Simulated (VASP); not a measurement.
# CdSe (F-43m) in VASP: further runs

The runs below take CdSe through single point, relaxation of cell and atoms, with PBE.

Program: VASP 6.6.1. These are calculated values, not measurements. Logs are shortened: lines on timing, memory, paths and dates and some standing lists are left out, and cuts for length are marked.

### Step 1. The cell of the first run

It takes space group F-43m (No. 216, cubic). Conventional cell: a = 6.197 Å, b = 6.197 Å, c = 6.197 Å, α = 90.00°, β = 90.00°, γ = 90.00°. Cd (site symmetry -43m) has 4 Se at 2.68 Å within 3.5 Å. Within 3.5 Å of Se (site symmetry -43m) lie 4 Cd at 2.68 Å.

### Step 2. Single point, PBE

INCAR reads:

```
  PREC = Accurate
  ENCUT = 500
  EDIFF = 1E-6
  ISMEAR = 0
  SIGMA = 0.02
  LREAL = False
  LASPH = True
  NELM = 120
  ALGO = Normal
  ISIF = 2
  LWAVE = False
  LCHARG = False
  GGA = PE
  NBANDS = 16
  GGA_COMPAT = False
```

KPOINTS reads:

```
regular mesh
0
Gamma
  8 8 8
```

POSCAR reads:

```
CdSe
1.0
    0.0000000000      3.0983873454      3.0983873454
    3.0983873454      0.0000000000      3.0983873454
    3.0983873454      3.0983873454      0.0000000000
Cd Se
1 1
Direct
    0.0000000000      0.0000000000      0.0000000000
    0.2500000000      0.2500000000      0.2500000000
```

Potentials or basis: VASP PAW PBE potentials, release 64 (Cd, Se).

Started as:

```bash
> cat potpaw_PBE.64/Cd/POTCAR potpaw_PBE.64/Se/POTCAR > POTCAR
> mpirun -np 1 vasp_std > vasp.out
```

OUTCAR:

```text
PREC = Accurate
   ENCUT = 500
   EDIFF = 1E-6
   ISMEAR = 0
   LREAL = False
   LASPH = True
   NELM = 120
   ISIF = 2
   GGA = PE

 ion  position               nearest neighbor table
   1  0.000  0.000  0.000-   2 2.68   2 2.68   2 2.68   2 2.68
   2  0.250  0.250  0.250-   1 2.68   1 2.68   1 2.68   1 2.68

  LATTYP: Found a face centered cubic cell.
 ALAT       =     6.1967746908

  Lattice vectors:

 A1 = (   0.0000000000,   3.0983873454,   3.0983873454)
 A2 = (   3.0983873454,   0.0000000000,   3.0983873454)
 A3 = (   3.0983873454,   3.0983873454,   0.0000000000)

Analysis of symmetry for initial positions (statically):
=====================================================================
 Subroutine PRICEL returns:
 Original cell was already a primitive cell.

 Routine SETGRP: Setting up the symmetry group for a
 face centered cubic supercell.

 Subroutine GETGRP returns: Found 24 space group operations
 (whereof 24 operations were pure point group operations)
 out of a pool of 48 trial point group operations.

The static configuration has the point symmetry T_d .

Analysis of symmetry for dynamics (positions and initial velocities):
=====================================================================
 Subroutine PRICEL returns:
 Original cell was already a primitive cell.

 Routine SETGRP: Setting up the symmetry group for a
 face centered cubic supercell.

 Subroutine GETGRP returns: Found 24 space group operations
 (whereof 24 operations were pure point group operations)
 out of a pool of 48 trial point group operations.

The dynamic configuration has the point symmetry T_d .

 Subroutine INISYM returns: Found 24 space group operations
 (whereof 24 operations are pure point group operations),
 and found     1 'primitive' translations

----------------------------------------------------------------------------------------

                                     Primitive cell

  volume of cell :      59.4891

  direct lattice vectors                    reciprocal lattice vectors
     0.000000000  3.098387345  3.098387345    -0.161374271  0.161374271  0.161374271
     3.098387345  0.000000000  3.098387345     0.161374271 -0.161374271  0.161374271
     3.098387345  3.098387345  0.000000000     0.161374271  0.161374271 -0.161374271

  length of vectors
     4.381781405  4.381781405  4.381781405     0.279508437  0.279508437  0.279508437

  position of ions in fractional coordinates (direct lattice)
[... 78 lines left out ...]
   NELM   =    120;   NELMIN=  2; NELMDL= -5     # of ELM steps
   EDIFF  = 0.1E-05   stopping-criterion for ELM
   LREAL  =      F    real-space projection
   EDIFFG = 0.1E-04   stopping-criterion for IOM
   NSW    =      0    number of steps for IOM
   IBRION =     -1    ionic relax: 0-MD 1-quasi-New 2-CG
   NFREE  =      0    steps in history (QN), initial steepest desc. (CG)
   ISIF   =      2    stress and relaxation
   ISYM   =      2    0-nonsym 1-usesym 2-fastsym
   POTIM  = 0.5000    time-step for ionic-motion
   TEBEG  =    0.0;   TEEND  =   0.0 temperature during run
   PSTRESS=    0.0 pullay stress
   NELECT =      18.0000    total number of electrons
   NUPDOWN=      -1.0000    fix difference up-down
   EMIN   =  10.00;   EMAX   =-10.00  energy-range for DOS
   EFERMI =   0.00;   METHOD = LEGACY
   ISMEAR =     0;   SIGMA  =   0.02  broadening in eV -4-tet -1-fermi 0-gaus
   EFERMI_NEDOS =   21; number of points for ismear=-14 and -15
   IALGO  =     38    algorithm
   IMIX   =      4    mixing-type and parameters
     AMIX     =   0.40;   BMIX     =  1.00
     AMIX_MAG =   1.60;   BMIX_MAG =  1.00
  volume/ion in A,a.u.               =      29.74       200.73
  Fermi-wavevector in a.u.,A,eV,Ry     =   1.099056  2.076915 16.434815  1.207925
  Thomas-Fermi vector in A             =   2.235444
   LORBIT       =      0    0 simple, 1 ext, 2 COOP (PROOUT), +10 PAW based schemes
   GGA     = PE    functional components
   LHFCALC =     F    Hartree Fock is set to
   AEXX    =    0.0000 exact exchange contribution
   IVDW    =     0    specifies the selected vdW correction
   LEPSILON=     F    determine dielectric tensor
   LRPA    =     F    only Hartree local field effects (RPA)
 non-spin polarized calculation
 Gauss-broadening in eV      SIGMA  =   0.02
  energy-cutoff  :      500.00
  volume of cell :       59.49
 maximum number of plane-waves:      1540
   NGX = 15   NGY = 15   NGZ = 15

 number of electron      18.0000007 magnetization

 Free energy of the ion-electron system (eV)
  ---------------------------------------------------
  ext. energy  EPLUGINS =         0.00000000
  ---------------------------------------------------
  free energy    TOTEN  =        -5.49929342 eV

  energy without entropy =       -5.49929342  energy(sigma->0) =       -5.49929342

 E-fermi :   0.6041     XC(G=0):  -8.6338

 val. band max:        0.5133988756   @ k =   0.0000   0.0000   0.0000
 cond. band min:       1.0058426380   @ k =   0.0000   0.0000   0.0000
 fundamental gap:      0.4924437624
 Fermi energy:         0.6040564315

 k-point     1 :       0.0000    0.0000    0.0000
  band No.  band energies     occupation
      1     -11.7821      2.00000
      2      -7.2487      2.00000
      3      -7.2487      2.00000
      4      -7.2487      2.00000
      5      -6.9314      2.00000
      6      -6.9314      2.00000
[... 433 lines left out ...]
      3      -7.1166      2.00000
      4      -6.9466      2.00000
      5      -6.9171      2.00000
      6      -6.6024      2.00000
[... 8 lines left out ...]
     15      12.0285      0.00000
     16      12.9479      0.00000

 [... further k-points ...]

------------------------ aborting loop because EDIFF is reached ----------------------------------------

  FORCE on cell =-STRESS in cart. coord.  units (eV):
  Direction    XX          YY          ZZ          XY          YZ          ZX
  --------------------------------------------------------------------------------------
  -------------------------------------------------------------------------------------
  Total        0.0836899      0.0836899      0.0836899      0.0000000     -0.0000000      0.0000000
  in kB        2.2539619      2.2539619      2.2539619      0.0000000     -0.0000000      0.0000000
  external PRESSURE =       2.2539619 kB  Pullay stress =       0.0000000 kB

 VOLUME and BASIS-vectors are now :
 -----------------------------------------------------------------------------
  energy-cutoff  :      500.00
  volume of cell :       59.49
      direct lattice vectors                 reciprocal lattice vectors
     0.000000000  3.098387345  3.098387345    -0.161374271  0.161374271  0.161374271
     3.098387345  0.000000000  3.098387345     0.161374271 -0.161374271  0.161374271
     3.098387345  3.098387345  0.000000000     0.161374271  0.161374271 -0.161374271

 POSITION                                       TOTAL-FORCE (eV/Angst)
 -----------------------------------------------------------------------------------
      0.00000      0.00000      0.00000         0.000000      0.000000     -0.000000
      1.54919      1.54919      1.54919        -0.000000     -0.000000      0.000000
 -----------------------------------------------------------------------------------
    total drift:                                0.000000      0.000000      0.000000

  FREE ENERGIE OF THE ION-ELECTRON SYSTEM (eV)
  ---------------------------------------------------
  free  energy   TOTEN  =        -5.4992934238 eV

  energy  without entropy=       -5.4992934238  energy(sigma->0) =       -5.49929342
```

Wall time 16 s (1 thread of Intel Xeon (Emerald Rapids), shared host); peak memory 0.18 GiB.

What came out:

```yaml
Free_energy: -5.4993 eV
Pressure: 0.2 GPa
Band_gap_on_the_k_mesh: 0.49 eV
```

Levels at points of the mesh, in eV from the valence-band top:
| k point | band 5 | band 6 | band 7 | band 8 | band 9 | band 10 | band 11 | band 12 | band 13 | band 14 |
| --- | --- | --- | --- | --- | --- | --- | --- | --- | --- | --- |
| (0.00, 0.00, 0.00) | -7.44 | -7.44 | 0.00 | 0.00 | 0.00 | 0.49 | 5.93 | 5.93 | 5.93 | 9.56 |
| (0.50, 0.00, 0.00) | -7.42 | -7.19 | -4.07 | -0.67 | -0.67 | 2.32 | 6.42 | 6.42 | 7.25 | 9.89 |
| (0.50, 0.50, 0.00) | -7.40 | -7.13 | -3.83 | -1.67 | -1.67 | 3.24 | 3.69 | 8.86 | 9.88 | 9.88 |

Caveat: semilocal functionals underestimate gaps, and a narrow one can read as zero.

### Step 3. Relaxation of cell and atoms, PBE

INCAR reads:

```
SYSTEM = CdSe
PREC = Accurate
ENCUT = 500
EDIFF = 1E-7
ISMEAR = 0
SIGMA = 0.02
LREAL = .False.
LASPH = .True.
NELM = 120
ALGO = Normal
ISIF = 3
LWAVE = .False.
LCHARG = .False.
GGA = PE
IBRION = 2
NSW = 100
EDIFFG = -0.002
GGA_COMPAT = .False.
NELMIN = 4
```

KPOINTS reads:

```
regular mesh
0
Gamma
  8 8 8
  0 0 0
```

POSCAR is that of step 2.

Potentials or basis: VASP PAW PBE potentials, release 64 (Cd, Se).

Started as:

```bash
> cat potpaw_PBE.64/Cd/POTCAR potpaw_PBE.64/Se/POTCAR > POTCAR
> mpirun -np 1 vasp_std > vasp.out
```

Wall time 27 s (1 thread of Intel Xeon 8481C, shared host); peak memory 0.19 GiB.

The run converged. Its results:

- Free energy: -5.4995 eV
- Relaxed volume: 29.89 Å³/atom
- Relaxed cell: a = 4.389 Å, b = 4.389 Å, c = 4.389 Å, α = 60.00°, β = 60.00°, γ = 60.00°
- Space group after relaxing (to 0.1 Å): F-43m (No. 216)
- Energy gained by relaxing: 0.1 meV/atom
- Ionic steps: 3
- Pressure after relaxing: 0.0 GPa
- Band gap on the k mesh: 0.48 eV

The path:
```csv
step,energy change (eV),largest force (eV/Å),pressure (GPa),volume (Å³)
1,0.0000,0.0000,0.22,59.49
2,-0.0002,0.0000,-0.05,59.85
3,-0.0002,0.0000,0.00,59.78
```

Final structure:
```
Cd Se
1.0
     0.00000    3.10351    3.10351
     3.10351    0.00000    3.10351
     3.10351    3.10351    0.00000
Cd Se
1 1
Direct
  0.00000 0.00000 0.00000
  0.25000 0.25000 0.25000
```

Levels at points of the mesh, in eV from the valence-band top:
```tsv
k point	band 5	band 6	band 7	band 8	band 9	band 10	band 11	band 12	band 13
(0.00, 0.00, 0.00)	-7.44	-7.44	0.00	0.00	0.00	0.48	5.93	5.93	5.93
(0.50, 0.00, 0.00)	-7.42	-7.18	-4.05	-0.67	-0.67	2.31	6.42	6.42	7.24
(0.50, 0.50, 0.00)	-7.39	-7.13	-3.81	-1.65	-1.65	3.25	3.69	8.84	9.86
```

Caveat: semilocal functionals underestimate gaps, and a narrow one can read as zero.

### Step 4. Single point, PBE

This run uses another cell than the first one, of 27.68 Å³/atom.

INCAR reads:

```
PREC = Accurate ; ENCUT = 500
EDIFF = 1E-6 ; ISMEAR = 0
SIGMA = 0.1 ; LREAL = False
LASPH = True ; NELM = 120
ALGO = Normal ; ISIF = 2
LWAVE = False ; LCHARG = False
GGA = PE ; NBANDS = 16
GGA_COMPAT = False
```

KPOINTS reads:

```
Automatic mesh
0
Gamma
  6 6 6
```

POSCAR reads:

```
CdSe
1.0
    0.0000000000      3.0250000000      3.0250000000
    3.0250000000      0.0000000000      3.0250000000
    3.0250000000      3.0250000000      0.0000000000
Cd Se
1 1
Direct
    0.0000000000      0.0000000000      0.0000000000
    0.2500000000      0.2500000000      0.2500000000
```

Started as:

```bash
> cat potpaw_PBE.64/Cd/POTCAR potpaw_PBE.64/Se/POTCAR > POTCAR
> mpirun -np 1 vasp_std > vasp.out
```

Wall time 8.1 s (1 thread of Intel Xeon 8481C, shared host); peak memory 0.18 GiB.

Results (log left out):

| Quantity | Value |
| --- | --- |
| Free energy | -5.4422 eV |
| Pressure | 4.2 GPa |
| Band gap on the k mesh | 0.64 eV |

Levels at points of the mesh, in eV from the valence-band top:
| k point | band 5 | band 6 | band 7 | band 8 | band 9 | band 10 | band 11 | band 12 | band 13 | band 14 |
| --- | --- | --- | --- | --- | --- | --- | --- | --- | --- | --- |
| (0.00, 0.00, 0.00) | -7.60 | -7.60 | 0.00 | 0.00 | 0.00 | 0.64 | 5.93 | 5.93 | 5.93 | 9.85 |
| (0.50, 0.00, 0.00) | -7.58 | -7.29 | -4.49 | -0.77 | -0.77 | 2.41 | 6.44 | 6.44 | 7.47 | 10.10 |
| (0.50, 0.50, 0.00) | -7.54 | -7.23 | -4.16 | -1.91 | -1.91 | 3.11 | 3.77 | 9.19 | 10.31 | 10.31 |

Caveat: the cell stands under pressure; semilocal functionals underestimate gaps, and a narrow one can read as zero.

### Step 5. Single point, PBE

INCAR reads:

```
SYSTEM = CdSe
PREC = Accurate
ENCUT = 500
EDIFF = 1E-6
ISMEAR = 0
SIGMA = 0.01
LREAL = .False.
LASPH = .True.
NELM = 120
ALGO = Normal
ISIF = 2
LWAVE = .False.
LCHARG = .False.
GGA = PE
NBANDS = 16
GGA_COMPAT = .False.
```

KPOINTS reads:

```
Automatic mesh
0
Gamma
  8 8 8
  0 0 0
```

POSCAR reads:

```
CdSe
1.0
    0.0000000000      3.0983873454      3.0983873454
    3.0983873454      0.0000000000      3.0983873454
    3.0983873454      3.0983873454      0.0000000000
Cd Se
1 1
Direct
    0.0000000000      0.0000000000      0.0000000000
    0.2500000000      0.2500000000      0.2500000000
```

Potentials or basis: VASP PAW PBE potentials, release 64 (Cd, Se).

Started as:

```bash
> cat potpaw_PBE.64/Cd/POTCAR potpaw_PBE.64/Se/POTCAR > POTCAR
> mpirun -np 1 vasp_std > vasp.out
```

OUTCAR:

```text
SYSTEM = CdSe
   PREC = Accurate
   ENCUT = 500
   EDIFF = 1E-6
   ISMEAR = 0
   LREAL = .False.
   LASPH = .True.
   NELM = 120
   ISIF = 2
   GGA = PE

 ion  position               nearest neighbor table
   1  0.000  0.000  0.000-   2 2.68   2 2.68   2 2.68   2 2.68
   2  0.250  0.250  0.250-   1 2.68   1 2.68   1 2.68   1 2.68

  LATTYP: Found a face centered cubic cell.
 ALAT       =     6.1967746908

  Lattice vectors:

 A1 = (   0.0000000000,   3.0983873454,   3.0983873454)
 A2 = (   3.0983873454,   0.0000000000,   3.0983873454)
 A3 = (   3.0983873454,   3.0983873454,   0.0000000000)

Analysis of symmetry for initial positions (statically):
=====================================================================
 Subroutine PRICEL returns:
 Original cell was already a primitive cell.

 Routine SETGRP: Setting up the symmetry group for a
 face centered cubic supercell.

 Subroutine GETGRP returns: Found 24 space group operations
 (whereof 24 operations were pure point group operations)
 out of a pool of 48 trial point group operations.

The static configuration has the point symmetry T_d .

Analysis of symmetry for dynamics (positions and initial velocities):
[... 162 lines left out ...]
 cond. band min:       1.0058426380   @ k =   0.0000   0.0000   0.0000
 fundamental gap:      0.4924437625
 Fermi energy:         0.6040564316

 k-point     1 :       0.0000    0.0000    0.0000
  band No.  band energies     occupation
      1     -11.7821      2.00000
      2      -7.2487      2.00000
      3      -7.2487      2.00000
      4      -7.2487      2.00000
      5      -6.9314      2.00000
      6      -6.9314      2.00000
[... 433 lines left out ...]
      3      -7.1166      2.00000
      4      -6.9466      2.00000
      5      -6.9171      2.00000
      6      -6.6024      2.00000
[... 8 lines left out ...]
     15      12.0285      0.00000
     16      12.9479      0.00000

 [... further k-points ...]

------------------------ aborting loop because EDIFF is reached ----------------------------------------

  FORCE on cell =-STRESS in cart. coord.  units (eV):
  Direction    XX          YY          ZZ          XY          YZ          ZX
  --------------------------------------------------------------------------------------
  -------------------------------------------------------------------------------------
  Total        0.0836899      0.0836899      0.0836899      0.0000000      0.0000000      0.0000000
  in kB        2.2539620      2.2539620      2.2539620      0.0000000      0.0000000      0.0000000
  external PRESSURE =       2.2539620 kB  Pullay stress =       0.0000000 kB

 VOLUME and BASIS-vectors are now :
 -----------------------------------------------------------------------------
  energy-cutoff  :      500.00
  volume of cell :       59.49
      direct lattice vectors                 reciprocal lattice vectors
     0.000000000  3.098387345  3.098387345    -0.161374271  0.161374271  0.161374271
     3.098387345  0.000000000  3.098387345     0.161374271 -0.161374271  0.161374271
     3.098387345  3.098387345  0.000000000     0.161374271  0.161374271 -0.161374271

 POSITION                                       TOTAL-FORCE (eV/Angst)
 -----------------------------------------------------------------------------------
      0.00000      0.00000      0.00000         0.000000      0.000000      0.000000
      1.54919      1.54919      1.54919        -0.000000     -0.000000     -0.000000
 -----------------------------------------------------------------------------------
    total drift:                                0.000000      0.000000      0.000000

  FREE ENERGIE OF THE ION-ELECTRON SYSTEM (eV)
  ---------------------------------------------------
  free  energy   TOTEN  =        -5.4992934238 eV

  energy  without entropy=       -5.4992934238  energy(sigma->0) =       -5.49929342
```

stdout:

```text
POSCAR found type information on POSCAR CdSe
 POSCAR found :  2 types and       2 ions
 scaLAPACK will be used
 LDA part: xc-table for (Slater+PW92), standard interpolation
 POSCAR, INCAR and KPOINTS ok, starting setup
 FFT: planning ... GRIDC
 FFT: planning ... GRID_SOFT
 FFT: planning ... GRID
 WAVECAR not read
 entering main loop
```

Run time: 14 s. Hardware: 1 thread of Intel Xeon 8481C, shared host; peak memory 0.19 GiB.

What came out:

| Quantity | Value |
| --- | --- |
| Free energy | -5.4993 eV |
| Pressure | 0.2 GPa |
| Band gap on the k mesh | 0.49 eV |

Caveat: semilocal functionals underestimate gaps, and a narrow one can read as zero.

### Step 6. The runs side by side

| task | cell | k mesh | smearing | gap on the mesh (eV) | pressure (GPa) |
| --- | --- | --- | --- | --- | --- |
| single point | a = 4.382 Å, angles 60.0°, 2 atoms | 8 × 8 × 8 | gaussian 0.02 eV | 0.49 | 0.2 |
| relaxation of cell and atoms | relaxed from a = 4.382 Å, angles 60.0°, 2 atoms | 8 × 8 × 8 | gaussian 0.02 eV | 0.48 | 0.0 |
| single point | a = 4.278 Å, angles 60.0°, 2 atoms | 6 × 6 × 6 | gaussian 0.1 eV | 0.64 | 4.2 |
| single point | a = 4.382 Å, angles 60.0°, 2 atoms | 8 × 8 × 8 | gaussian 0.01 eV | 0.49 | 0.2 |

Alike in all rows: level PBE; potentials or basis VASP PAW PBE potentials, release 64 (Cd, Se); no spin polarisation; cutoff (eV) 500.

Caveats: semilocal functionals underestimate gaps, and a narrow one can read as zero; the cell stands under pressure (at least some runs).

Absolute energies hang on the potentials; compare differences alone.
